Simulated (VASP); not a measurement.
# CdS (F-43m) in VASP: elastic constants with PBEsol

Aim: the elastic constants of CdS with PBEsol.

All numbers are computed with VASP 6.6.1; they aren't measurements. Logs are shortened: lines on timing, memory, paths and dates and some standing lists are left out, and cuts for length are marked.

## (1) The cell of the first run

It takes space group F-43m (No. 216, cubic). The conventional cell has a = 5.824 Å, b = 5.824 Å, c = 5.824 Å, α = 90.00°, β = 90.00°, γ = 90.00°. Within 3.3 Å of Cd (site symmetry -43m) lie 4 S at 2.52 Å. S (site symmetry -43m) has 4 Cd at 2.52 Å within 3.3 Å.

## (2) Elastic constants, PBEsol

Contents of INCAR:

```
SYSTEM = CdS
ALGO = Normal
EDIFF = 1E-8
ENCUT = 600
GGA = PS
IBRION = 6
ISIF = 3
ISMEAR = 0
LASPH = .True.
LCHARG = .True.
LREAL = .False.
LWAVE = .False.
NELM = 100
NFREE = 2
NSW = 1
POTIM = 0.015
PREC = Accurate
SIGMA = 0.01
```

Contents of KPOINTS:

```
k-points
0
Gamma
  10 10 10
  0 0 0
```

Contents of POSCAR:

```
CdS
1.0
    0.0000000000      2.9121634773      2.9121634773
    2.9121634773      0.0000000000      2.9121634773
    2.9121634773      2.9121634773      0.0000000000
Cd S
1 1
Direct
    0.0000000000      0.0000000000      0.0000000000
    0.7500000000      0.7500000000      0.7500000000
```

Potentials or basis: VASP PAW PBE potentials, release 64 (Cd, S).

On the command line:

```console
$ cat potpaw_PBE.64/Cd/POTCAR potpaw_PBE.64/S/POTCAR > POTCAR
$ mpirun -np 1 vasp_std > vasp.out
```

OUTCAR:

```text
SYSTEM = CdS
   EDIFF = 1E-8
   ENCUT = 600
   GGA = PS
   IBRION = 6
   ISIF = 3
   ISMEAR = 0
   LASPH = .True.
   LREAL = .False.
   NELM = 100
   NFREE = 2
   NSW = 1
   POTIM = 0.015
   PREC = Accurate

 ion  position               nearest neighbor table
   1  0.000  0.000  0.000-   2 2.52   2 2.52   2 2.52   2 2.52
   2  0.750  0.750  0.750-   1 2.52   1 2.52   1 2.52   1 2.52

  LATTYP: Found a face centered cubic cell.
 ALAT       =     5.8243269546

  Lattice vectors:

 A1 = (   0.0000000000,   2.9121634773,   2.9121634773)
 A2 = (   2.9121634773,   0.0000000000,   2.9121634773)
 A3 = (   2.9121634773,   2.9121634773,   0.0000000000)

Analysis of symmetry for initial positions (statically):
=====================================================================
 Subroutine PRICEL returns:
 Original cell was already a primitive cell.

 Routine SETGRP: Setting up the symmetry group for a
 face centered cubic supercell.

 Subroutine GETGRP returns: Found 24 space group operations
 (whereof 24 operations were pure point group operations)
 out of a pool of 48 trial point group operations.

The static configuration has the point symmetry T_d .

Analysis of symmetry for dynamics (positions and initial velocities):
=====================================================================
 Subroutine PRICEL returns:
 Original cell was already a primitive cell.

 Routine SETGRP: Setting up the symmetry group for a
 face centered cubic supercell.

 Subroutine GETGRP returns: Found 24 space group operations
 (whereof 24 operations were pure point group operations)
 out of a pool of 48 trial point group operations.

The dynamic configuration has the point symmetry T_d .

 Subroutine INISYM returns: Found 24 space group operations
 (whereof 24 operations are pure point group operations),
 and found     1 'primitive' translations

----------------------------------------------------------------------------------------

                                     Primitive cell

  volume of cell :      49.3943

  direct lattice vectors                    reciprocal lattice vectors
     0.000000000  2.912163477  2.912163477    -0.171693658  0.171693658  0.171693658
     2.912163477  0.000000000  2.912163477     0.171693658 -0.171693658  0.171693658
     2.912163477  2.912163477  0.000000000     0.171693658  0.171693658 -0.171693658

  length of vectors
     4.118421085  4.118421085  4.118421085     0.297382139  0.297382139  0.297382139

  position of ions in fractional coordinates (direct lattice)
     0.000000000  0.000000000  0.000000000
     0.750000000  0.750000000  0.750000000

  ion indices of the primitive-cell ions
   primitive index   ion index
                 1           1
                 2           2

----------------------------------------------------------------------------------------

 KPOINTS: k-points

Automatic generation of k-mesh.
 Grid dimensions read from file:
 generate k-points for:   10   10   10

 Generating k-lattice:

  Cartesian coordinates                     Fractional coordinates (reciprocal lattice)
    -0.017169366  0.017169366  0.017169366     0.100000000  0.000000000  0.000000000
[... 112 lines left out ...]

  FORCE on cell =-STRESS in cart. coord.  units (eV):
  Direction    XX          YY          ZZ          XY          YZ          ZX
  --------------------------------------------------------------------------------------
  -------------------------------------------------------------------------------------
  Total        0.1125922      0.1125922      0.1125922      0.0000000      0.0000000     -0.0000000
  in kB        3.6520901      3.6520901      3.6520901      0.0000000      0.0000000     -0.0000000
  external PRESSURE =       3.6520901 kB  Pullay stress =       0.0000000 kB
[... 89 lines left out ...]
  FREE ENERGIE OF THE ION-ELECTRON SYSTEM (eV)
  ---------------------------------------------------
  free  energy   TOTEN  =        -6.8092616481 eV

  energy  without entropy=       -6.8092616481  energy(sigma->0) =       -6.80926165

[... ionic steps 4 to 14 ...]

--------------------------------------- Ionic step       15  -------------------------------------------

 number of electron      18.0000001 magnetization

------------------------ aborting loop because EDIFF is reached ----------------------------------------
[... 67 lines left out ...]
--------------------------------------- Ionic step       17  -------------------------------------------

 number of electron      17.9999999 magnetization

 Free energy of the ion-electron system (eV)
  ---------------------------------------------------
  ext. energy  EPLUGINS =         0.00000000
  ---------------------------------------------------
  free energy    TOTEN  =        -6.81302397 eV

  energy without entropy =       -6.81302397  energy(sigma->0) =       -6.81302397

 E-fermi :   1.3470     XC(G=0):  -9.3993

 val. band max:        1.2539750227   @ k =   0.0000   0.0000   0.0000
 cond. band min:       2.2678531359   @ k =   0.0000   0.0000   0.0000
 fundamental gap:      1.0138781132
 Fermi energy:         1.3470065722

 k-point     1 :       0.0000    0.0000    0.0000
  band No.  band energies     occupation
      1     -11.1629      2.00000
      2      -6.5077      2.00000
      3      -6.4965      2.00000
      4      -6.4855      2.00000
      5      -6.0023      2.00000
      6      -6.0022      2.00000
      7       1.2447      2.00000
      8       1.2499      2.00000
      9       1.2540      2.00000
     10       2.2679      0.00000
     11       7.6894      0.00000
     12       7.6936      0.00000
     13       7.6989      0.00000
[... 354 lines left out ...]
  band No.  band energies     occupation
      1     -10.6949      2.00000
      2      -6.2939      2.00000
      3      -6.2336      2.00000
      4      -6.1959      2.00000
      5      -5.9334      2.00000
      6      -5.8133      2.00000
      7      -2.1307      2.00000
      8      -0.4483      2.00000
      9      -0.2786      2.00000
     10       5.1003      0.00000
     11       5.7787      0.00000
     12       9.1193      0.00000
     13      10.2529      0.00000

 [... further k-points ...]

------------------------ aborting loop because EDIFF is reached ----------------------------------------

  FORCE on cell =-STRESS in cart. coord.  units (eV):
  Direction    XX          YY          ZZ          XY          YZ          ZX
  --------------------------------------------------------------------------------------
  -------------------------------------------------------------------------------------
  Total        0.1127864      0.1150323      0.1150323      0.0000000     -0.1010343      0.0000000
  in kB        3.6583905      3.7312412      3.7312412      0.0000000     -3.2771949      0.0000000
  external PRESSURE =       3.7069576 kB  Pullay stress =       0.0000000 kB
[... 17 lines left out ...]
  FREE ENERGIE OF THE ION-ELECTRON SYSTEM (eV)
  ---------------------------------------------------
  free  energy   TOTEN  =        -6.8130239719 eV

  energy  without entropy=       -6.8130239719  energy(sigma->0) =       -6.81302397

 INTERNAL STRAIN TENSORS FROM STRAINED CELLS
 ============================================

 INTERNAL STRAIN TENSOR FOR ION    1 for displacements in x,y,z  (eV/Angst):
          X           Y           Z          XY          YZ          ZX
  --------------------------------------------------------------------------------
  x     0.00000    -0.00000    -0.00000     0.00000    -6.72952     0.00000
  y     0.00000    -0.00000    -0.00000     0.00000     0.00000    -6.72977
  z     0.00000    -0.00000     0.00000    -6.73025     0.00000     0.00000

 INTERNAL STRAIN TENSORS FROM DISPLACED ATOMS
 ============================================

 INTERNAL STRAIN TENSOR FOR ION    1 for displacements in x,y,z  (eV/Angst):
          X           Y           Z          XY          YZ          ZX
  --------------------------------------------------------------------------------
  x     0.00000     0.00000     0.00000     0.00000    -6.73782     0.00000
  y     0.00000     0.00000     0.00000     0.00000     0.00000    -6.73782
  z     0.00000     0.00000     0.00000    -6.73782     0.00000     0.00000

 INTERNAL STRAIN TENSOR FOR ION    2 for displacements in x,y,z  (eV/Angst):
          X           Y           Z          XY          YZ          ZX
  --------------------------------------------------------------------------------
  x    -0.00000     0.00000     0.00000     0.00000     6.73346     0.00000
  y     0.00000     0.00000     0.00000     0.00000     0.00000     6.73346
  z     0.00000     0.00000    -0.00000     6.73346     0.00000     0.00000

 Eigenvectors and eigenvalues of the dynamical matrix
 ----------------------------------------------------

   1 f  =    7.075849 THz    44.458872 2PiTHz  236.024924 cm-1    29.263348 meV
             X         Y         Z           dx          dy          dz
      0.000000  0.000000  0.000000     0.000000    0.470820    0.000000
      4.368245  4.368245  4.368245     0.000000   -0.882229    0.000000
[... 21 lines left out ...]
   6 f/i=    0.002333 THz     0.014656 2PiTHz    0.077809 cm-1     0.009647 meV
             X         Y         Z           dx          dy          dz
      0.000000  0.000000  0.000000     0.000000    0.000000    0.882229
      4.368245  4.368245  4.368245     0.000000    0.000000    0.470820

--------------------------------------------------------------------------------------------------------

 ELASTIC MODULI CONTR FROM IONIC RELAXATION (kBar)
 Direction    XX          YY          ZZ          XY          YZ          ZX
 --------------------------------------------------------------------------------
 XX          -0.0000     -0.0000     -0.0000      0.0000      0.0000      0.0000
 YY          -0.0000     -0.0000      0.0000     -0.0000      0.0000      0.0000
 ZZ          -0.0000      0.0000     -0.0000      0.0000      0.0000     -0.0000
 XY           0.0000     -0.0000      0.0000   -288.0527     -0.0000     -0.0000
 YZ           0.0000      0.0000      0.0000     -0.0000   -288.0527      0.0000
 ZX           0.0000      0.0000     -0.0000     -0.0000      0.0000   -288.0527
 --------------------------------------------------------------------------------

 TOTAL ELASTIC MODULI (kBar)
 Direction    XX          YY          ZZ          XY          YZ          ZX
 --------------------------------------------------------------------------------
 XX         753.8898    564.2123    564.2123      0.0000      0.0000      0.0000
 YY         564.2123    753.8898    564.2123     -0.0000      0.0000      0.0000
 ZZ         564.2123    564.2123    753.8898      0.0000      0.0000     -0.0000
 XY           0.0000     -0.0000      0.0000    259.8198     -0.0000     -0.0000
 YZ           0.0000      0.0000      0.0000     -0.0000    259.8198      0.0000
 ZX           0.0000      0.0000     -0.0000     -0.0000      0.0000    259.8198
 --------------------------------------------------------------------------------
```

Run time: 11 min. Hardware: 1 thread of Intel Xeon 6975P-C (Granite Rapids), shared host; peak memory 0.51 GiB.

What came out:

| Item | Value |
| --- | --- |
| Elastic constants C11, C12, C44 | 75, 56, 26 GPa |
| Voigt bulk modulus | 63 GPa |
| Highest phonon frequency at Γ, LO-TO splitting left out | 236 cm⁻¹ |

Phonon frequencies in cm⁻¹ (negative: imaginary):
```tsv
q point	frequencies
(0.000, 0.000, 0.000)	0 0 0 236 236 236
```

Elastic tensor in Voigt notation (GPa, in the Cartesian axes of the cell as first typed):
```
75 56 56  0  0  0
56 75 56  0  0  0
56 56 75  0  0  0
 0  0  0 26  0  0
 0  0  0  0 26  0
 0  0  0  0  0 26
```

Clamped-ion elastic tensor (GPa):
```
75 56 56  0  0  0
56 75 56  0  0  0
56 56 75  0  0  0
 0  0  0 55  0  0
 0  0  0  0 55  0
 0  0  0  0  0 55
```

Caveat: the PAW data sets were made with another functional, which shifts forces and pressure a little.
